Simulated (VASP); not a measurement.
# BeTe (R3m) in VASP: settings compared

BeTe is run at these levels: PBE, r2SCAN; tasks: G0W0 quasiparticle levels, dielectric tensor.

Program: VASP 6.6.1. These are calculated values, not measurements. Logs are shortened: lines on timing, memory, paths and dates and some standing lists are left out, and cuts for length are marked.

**1. The cell of the first run**

Symmetry: R3m, No. 160, trigonal system. The conventional cell has a = 3.920 Å, b = 3.920 Å, c = 9.874 Å, α = 90.00°, β = 90.00°, γ = 120.00°. Within 3.2 Å of Be (site symmetry 3m) lie 4 Te at 2.42 to 2.45 Å. Within 3.2 Å of Te (site symmetry 3m) lie 4 Be at 2.42 to 2.45 Å.

**2. G0W0 quasiparticle levels, PBE**

Contents of POSCAR:

```
BeTe
1.0
    0.0522978644      2.8243490173      2.8243490173
    2.8243490173      0.0522978644      2.8243490173
    2.8243490173      2.8243490173      0.0522978644
Be Te
1 1
Direct
    0.0010866165      0.0010866165      0.0010866165
    0.2489133835      0.2489133835      0.2489133835
```

Contents of INCAR.step1:

```
SYSTEM = BeTe
PREC = Accurate ; ENCUT = 500
EDIFF = 1E-8 ; ISMEAR = 0
SIGMA = 0.01 ; LREAL = .False.
LASPH = .True. ; NELM = 80
ALGO = Normal ; LWAVE = .True.
LCHARG = .False. ; GGA = PE
```

Contents of INCAR.step2:

```
SYSTEM = BeTe
PREC = Accurate ; ENCUT = 500
EDIFF = 1E-8 ; ISMEAR = 0
SIGMA = 0.01 ; LREAL = .False.
LASPH = .True. ; NELM = 1
ALGO = Exact ; LWAVE = .True.
LCHARG = .False. ; GGA = PE
NBANDS = 186 ; LOPTICS = .True.
ISTART = 1
```

Contents of INCAR.step3:

```
SYSTEM = BeTe
PREC = Accurate ; ENCUT = 500
EDIFF = 1E-8 ; ISMEAR = 0
SIGMA = 0.01 ; LREAL = .False.
LASPH = .True. ; ALGO = EVGW0
LWAVE = .False. ; LCHARG = .False.
GGA = PE ; NELMGW = 1
NBANDS = 186 ; ENCUTGW = 150.0
NOMEGA = 96 ; PRECFOCK = Fast
ISTART = 1 ; NBANDSGW = 12
OMEGAMAX = 20
```

Contents of KPOINTS:

```
regular mesh
0
Gamma
  4 4 4
  0 0 0
```

Potentials or basis: VASP PAW PBE potentials, release 64 (Be_GW, Te_GW).

Command:

```sh
$ cat potpaw_PBE.64/Be_GW/POTCAR potpaw_PBE.64/Te_GW/POTCAR > POTCAR
$ cp INCAR.step1 INCAR
$ mpirun -np 1 vasp_std > vasp.out
$ cp INCAR.step2 INCAR
$ mpirun -np 1 vasp_std > vasp.out
$ cp INCAR.step3 INCAR
$ mpirun -np 1 vasp_std > vasp.out
```

OUTCAR:

```text
SYSTEM = BeTe
   PREC = Accurate
   ENCUT = 500
   EDIFF = 1E-8
   ISMEAR = 0
   LREAL = .False.
   LASPH = .True.
   GGA = PE
   NELMGW = 1
   ENCUTGW = 150.0
   PRECFOCK = Fast
   ISTART = 1

 ion  position               nearest neighbor table
   1  0.001  0.001  0.001-   2 2.42   2 2.42   2 2.42   2 2.45
   2  0.249  0.249  0.249-   1 2.42   1 2.42   1 2.42   1 2.45

  LATTYP: Found a trigonal (rhomboedric) cell.
 ALAT       =     3.9945750474
 COS(alpha) =     0.5184279083

  Lattice vectors:

 A1 = (   0.0522978644,   2.8243490173,   2.8243490173)
 A2 = (   2.8243490173,   0.0522978644,   2.8243490173)
 A3 = (   2.8243490173,   2.8243490173,   0.0522978644)

Analysis of symmetry for initial positions (statically):
=====================================================================
 Subroutine PRICEL returns:
 Original cell was already a primitive cell.

 Routine SETGRP: Setting up the symmetry group for a
 trigonal (rhombohedral) supercell.

 Subroutine GETGRP returns: Found  6 space group operations
 (whereof  6 operations were pure point group operations)
 out of a pool of 12 trial point group operations.

The static configuration has the point symmetry C_3v.

Analysis of symmetry for dynamics (positions and initial velocities):
=====================================================================
 Subroutine PRICEL returns:
 Original cell was already a primitive cell.

 Routine SETGRP: Setting up the symmetry group for a
 trigonal (rhombohedral) supercell.

 Subroutine GETGRP returns: Found  6 space group operations
 (whereof  6 operations were pure point group operations)
 out of a pool of 12 trial point group operations.

The dynamic configuration has the point symmetry C_3v.

 Subroutine INISYM returns: Found  6 space group operations
 (whereof  6 operations are pure point group operations),
 and found     1 'primitive' translations

----------------------------------------------------------------------------------------

                                     Primitive cell

  volume of cell :      43.8080

  direct lattice vectors                    reciprocal lattice vectors
     0.052297864  2.824349017  2.824349017    -0.182026486  0.178717218  0.178717218
     2.824349017  0.052297864  2.824349017     0.178717218 -0.182026486  0.178717218
     2.824349017  2.824349017  0.052297864     0.178717218  0.178717218 -0.182026486

  length of vectors
     3.994575047  3.994575047  3.994575047     0.311469628  0.311469628  0.311469628

  position of ions in fractional coordinates (direct lattice)
     0.001086616  0.001086616  0.001086616
     0.248913384  0.248913384  0.248913384

  ion indices of the primitive-cell ions
   primitive index   ion index
                 1           1
                 2           2

----------------------------------------------------------------------------------------

 KPOINTS: regular mesh

Automatic generation of k-mesh.
 Grid dimensions read from file:
 generate k-points for:    4    4    4

 Generating k-lattice:

  Cartesian coordinates                     Fractional coordinates (reciprocal lattice)
    -0.045506622  0.044679304  0.044679304     0.250000000  0.000000000  0.000000000
     0.044679304 -0.045506622  0.044679304     0.000000000  0.250000000  0.000000000
     0.044679304  0.044679304 -0.045506622     0.000000000  0.000000000  0.250000000

  Length of vectors
     0.077867407  0.077867407  0.077867407

  Shift w.r.t. Gamma in fractional coordinates (k-lattice)
     0.000000000  0.000000000  0.000000000

 Subroutine IBZKPT returns following result:
 ===========================================

 Found     13 irreducible k-points:

 Following reciprocal coordinates:
            Coordinates               Weight
  0.000000  0.000000  0.000000      1.000000
  0.250000  0.000000  0.000000      6.000000
  0.500000  0.000000  0.000000      3.000000
  0.250000  0.250000  0.000000      6.000000
  0.500000  0.250000  0.000000     12.000000
 -0.250000  0.250000  0.000000      6.000000
  0.500000  0.500000  0.000000      3.000000
  0.250000  0.250000  0.250000      2.000000
  0.500000  0.250000  0.250000      6.000000
 -0.250000  0.250000  0.250000      6.000000
  0.500000  0.500000  0.250000      6.000000
 -0.250000  0.500000  0.250000      6.000000
  0.500000  0.500000  0.500000      1.000000
   k-points           NKPTS =     13   k-points in BZ     NKDIM =     64   number of bands    NBANDS=    186
   number of dos      NEDOS =    301   number of ions     NIONS =      2
   total plane-waves  NPLWV =  27000
   dimension x,y,z NGX =    30 NGY =   30 NGZ =   30
   dimension x,y,z NGXF=    60 NGYF=   60 NGZF=   60
   ions per type =               1   1
   NGX,Y,Z   is equivalent  to a cutoff of  12.49, 12.49, 12.49 a.u.
   NGXF,Y,Z  is equivalent  to a cutoff of  24.97, 24.97, 24.97 a.u.
 SYSTEM =  BeTe
   PREC   = accura    normal or accurate (medium, high low for compatibility)
   ISTART =      1    job   : 0-new  1-cont  2-samecut
   ICHARG =      0    charge: 1-file 2-atom 10-const
   ISPIN  =      1    spin polarized calculation?
   LNONCOLLINEAR =      F non collinear calculations
   LSORBIT =      F    spin-orbit coupling
   LASPH  =      T    aspherical Exc in radial PAW
   ENCUT  =  500.0 eV  36.75 Ry    6.06 a.u.   7.28  7.28  7.28*2*pi/ulx,y,z
   NELM   =     60;   NELMIN=  2; NELMDL=  0     # of ELM steps
   EDIFF  = 0.1E-07   stopping-criterion for ELM
   LREAL  =      F    real-space projection
   EDIFFG = 0.1E-06   stopping-criterion for IOM
   NSW    =      0    number of steps for IOM
   IBRION =     -1    ionic relax: 0-MD 1-quasi-New 2-CG
   NFREE  =      0    steps in history (QN), initial steepest desc. (CG)
   ISIF   =      0    stress and relaxation
   ISYM   =      3    0-nonsym 1-usesym 2-fastsym
   POTIM  = 0.5000    time-step for ionic-motion
   TEBEG  =    0.0;   TEEND  =   0.0 temperature during run
   PSTRESS=    0.0 pullay stress
   NELECT =       8.0000    total number of electrons
   NUPDOWN=      -1.0000    fix difference up-down
   EMIN   =  10.00;   EMAX   =-10.00  energy-range for DOS
   EFERMI =   0.00;   METHOD = LEGACY
   ISMEAR =     0;   SIGMA  =   0.01  broadening in eV -4-tet -1-fermi 0-gaus
   EFERMI_NEDOS =   21; number of points for ismear=-14 and -15
   IALGO  =     38    algorithm
   IMIX   =      4    mixing-type and parameters
     AMIX     =   0.40;   BMIX     =  1.00
     AMIX_MAG =   1.60;   BMIX_MAG =  1.00
  volume/ion in A,a.u.               =      21.90       147.82
  Fermi-wavevector in a.u.,A,eV,Ry     =   0.928796  1.755170 11.737234  0.862662
  Thomas-Fermi vector in A             =   2.055011
   LORBIT       =      0    0 simple, 1 ext, 2 COOP (PROOUT), +10 PAW based schemes
   GGA     = PE    functional components
   LHFCALC =     T    Hartree Fock is set to
   PRECFOCK=fast      Normal, Fast or Accurate (Low or Medium for compatibility)
   ENCUT4O =  -1.0   cutoff for four orbital integrals eV
   NKREDX  =     1    reduce k-point grid by
   NKREDY  =     1    reduce k-point grid by
   NKREDZ  =     1    reduce k-point grid by
   AEXX    =    1.0000 exact exchange contribution
   HFSCREEN=    0.0000 screening length (either q_TF or 0.3 A-1)
   HFSCREENC=   0.0000 screening length for correlation (either q_TF or 0.3 A-1)
   ENCUTFOCK=  -1.0 apply spherical cutoff to Coloumb kernel
   IVDW    =     0    specifies the selected vdW correction
   LEPSILON=     F    determine dielectric tensor
   LRPA    =     F    only Hartree local field effects (RPA)
   LRPAFORCE           =     F    calculate RPA forces
   ENCUTGW             = 150.0    cutoff for response function in eV
   ENCUTGWSOFT         = 120.0    soft cutoff for Coulomb kernel in GW response function in eV
   ENCUTLF             =  -1.0    cutoff for local field effects
   NELMGW              =     1    number of iterations in solving QP/BSE equation
   NELMHF              =     1    number of iterations in the inner HF iteration
   NKREDLFX            =     1    NKREDLFY  =   1   NKREDLFZ  =   1
 non-spin polarized calculation
 Gauss-broadening in eV      SIGMA  =   0.01
  energy-cutoff  :      500.00
  volume of cell :       43.81
 maximum number of plane-waves:      1119
 NGX is ok and might be reduce to    30
  NGX = 16; NGY = 16; NGZ = 16
   NGX = 15   NGY = 15   NGZ = 15
 maximum number of plane-waves:       190

 QP shifts <psi_nk| G(iteration)W_0 |psi_nk>: iteration 1
 for sc-GW calculations column KS-energies equals QP-energies in previous step
 and V_xc(KS)=  KS-energies - (<T + V_ion + V_H > + <T+V_H+V_ion>^1  + <V_x>^1)

 k-point   1 :       0.0000    0.0000    0.0000
  band No.  KS-energies  QP-energies   sigma(KS)   V_xc(KS)     V^pw_x(r,r')   Z            occupation Imag(sigma)

      1      -7.3548      -8.2430     -12.0202     -10.7897     -17.6701       0.7218       2.0000       1.1198
      2       4.9141       4.1508     -12.0403     -11.0671     -12.9742       0.7843       2.0000       0.0230
      3       5.1521       4.3948     -12.1159     -11.1512     -13.0247       0.7850       2.0000       0.0225
      4       5.1521       4.3948     -12.1159     -11.1512     -13.0247       0.7850       2.0000       0.0225
      5       8.3840       8.6572      -9.0112      -9.3638      -4.8335       0.7748       0.0000      -0.0629
      6       8.7545       9.0311      -9.0615      -9.4196      -4.8202       0.7722       0.0000      -0.0655
      7       8.7545       9.0311      -9.0615      -9.4196      -4.8202       0.7722       0.0000      -0.0655
      8       9.1342       9.5481      -9.1559      -9.6905      -4.6749       0.7744       0.0000      -0.0671
      9      13.4241      13.4197      -7.9774      -7.9715      -2.4814       0.7456       0.0000      -0.1801
     10      15.5487      15.7104      -9.0750      -9.2882      -3.8011       0.7581       0.0000      -0.2220
     11      15.5487      15.7104      -9.0750      -9.2882      -3.8011       0.7581       0.0000      -0.2220
     12      16.3047      16.3502      -7.8644      -7.9244      -2.1655       0.7586       0.0000      -0.3570

 k-point   2 :       0.2500    0.0000    0.0000
  band No.  KS-energies  QP-energies   sigma(KS)   V_xc(KS)     V^pw_x(r,r')   Z            occupation Imag(sigma)

      1      -6.7694      -7.5654     -12.0501     -10.9492     -17.5438       0.7231       2.0000       1.0284
      2       1.7223       0.8677     -11.3315     -10.1936     -13.2526       0.7510       2.0000       0.0539
      3       4.2613       3.4899     -11.8171     -10.8280     -12.8938       0.7799       2.0000       0.0250
      4       4.4074       3.6375     -11.8724     -10.8842     -12.9466       0.7791       2.0000       0.0251
      5       8.3523       8.6118      -9.0505      -9.3843      -4.8290       0.7773       0.0000      -0.0632
      6       9.4524       9.7163      -9.1491      -9.4921      -4.7364       0.7694       0.0000      -0.0722
      7       9.6366       9.9084      -9.1320      -9.4858      -4.6674       0.7682       0.0000      -0.0750
      8      12.2244      12.4987      -9.2397      -9.6070      -4.0198       0.7470       0.0000      -0.1350
      9      13.9800      14.0549      -8.2675      -8.3659      -3.0917       0.7617       0.0000      -0.1873
     10      14.2249      14.2774      -8.0966      -8.1658      -2.7420       0.7599       0.0000      -0.2118
     11      14.3546      14.4579      -8.5659      -8.7014      -3.4236       0.7627       0.0000      -0.1965
     12      16.9196      17.0110      -8.3843      -8.5064      -2.4693       0.7486       0.0000      -0.3918
[... 148 lines left out ...]
      1      -5.4075      -6.0506     -12.4427     -11.5402     -17.3785       0.7125       2.0000       0.7506
      2       0.3933      -0.5381     -11.4225     -10.1384     -14.0903       0.7254       2.0000       0.1008
      3       1.2720       0.3861     -11.0053      -9.8204     -13.0651       0.7476       2.0000       0.0622
      4       1.7667       0.9154     -10.9542      -9.8260     -12.7663       0.7546       2.0000       0.0502
      5      10.2776      10.3315      -8.6602      -8.7297      -4.2639       0.7756       0.0000      -0.0791
      6      10.5568      10.8309      -8.7893      -9.1502      -3.9318       0.7593       0.0000      -0.0915
      7      10.7785      10.9968      -8.7319      -9.0179      -3.9427       0.7632       0.0000      -0.0904
      8      11.4031      11.6566      -9.5740      -9.9117      -4.6046       0.7508       0.0000      -0.1117
      9      16.1439      16.4245      -9.4216      -9.8048      -3.2310       0.7320       0.0000      -0.3723
     10      16.9222      17.0618      -9.7157      -9.9051      -3.5168       0.7370       0.0000      -0.4703
     11      18.1892      18.4193      -8.9810      -9.2890      -2.7658       0.7471       0.0000      -0.4962
     12      19.1717      19.3888      -9.1762      -9.4600      -2.9227       0.7654       0.0000      -0.6619

 k-point  13 :       0.5000    0.5000    0.5000
  band No.  KS-energies  QP-energies   sigma(KS)   V_xc(KS)     V^pw_x(r,r')   Z            occupation Imag(sigma)

      1      -6.0594      -6.7938     -12.2826     -11.2840     -17.4776       0.7354       2.0000       0.9030
      2      -0.6222      -1.5354     -10.8421      -9.5642     -13.8469       0.7146       2.0000       0.1473
      3       4.0524       3.2580     -11.8367     -10.8160     -13.0616       0.7783       2.0000       0.0277
      4       4.0524       3.2580     -11.8367     -10.8160     -13.0616       0.7783       2.0000       0.0277
      5       8.4277       8.6795      -9.1482      -9.4718      -4.9171       0.7783       0.0000      -0.0627
      6       9.7715      10.0021      -8.8929      -9.1913      -4.4520       0.7725       0.0000      -0.0746
      7       9.7715      10.0021      -8.8929      -9.1913      -4.4520       0.7725       0.0000      -0.0746
      8      13.0204      13.0556      -7.7052      -7.7522      -2.3491       0.7483       0.0000      -0.1543
      9      16.0095      16.1707      -8.4830      -8.7005      -2.5691       0.7410       0.0000      -0.3310
     10      16.6211      16.8184      -8.9246      -9.1865      -2.9791       0.7535       0.0000      -0.3945
     11      16.6211      16.8184      -8.9246      -9.1865      -2.9791       0.7535       0.0000      -0.3945
     12      17.5050      17.6813      -9.8650     -10.1056      -3.3349       0.7327       0.0000      -0.5821
```

It took 4.2 min on 1 thread of Intel Xeon 6975P-C (Granite Rapids), shared host; peak memory 0.51 GiB.

What came out:

* Quasiparticle gap: 2.62 eV
* Least direct quasiparticle gap: 4.26 eV
* Band gap of the starting levels on the mesh: 1.82 eV
* Least direct gap of the starting levels on the mesh: 3.23 eV

Caveat: the k points lie up to 0.49 Å⁻¹ apart; bands, screening cutoff and mesh are small and nothing is extrapolated, so the quasiparticle values aren't converged; spin-orbit coupling is left out, which moves the levels of the heavy elements.

(Part 1 of 3 ends here.)
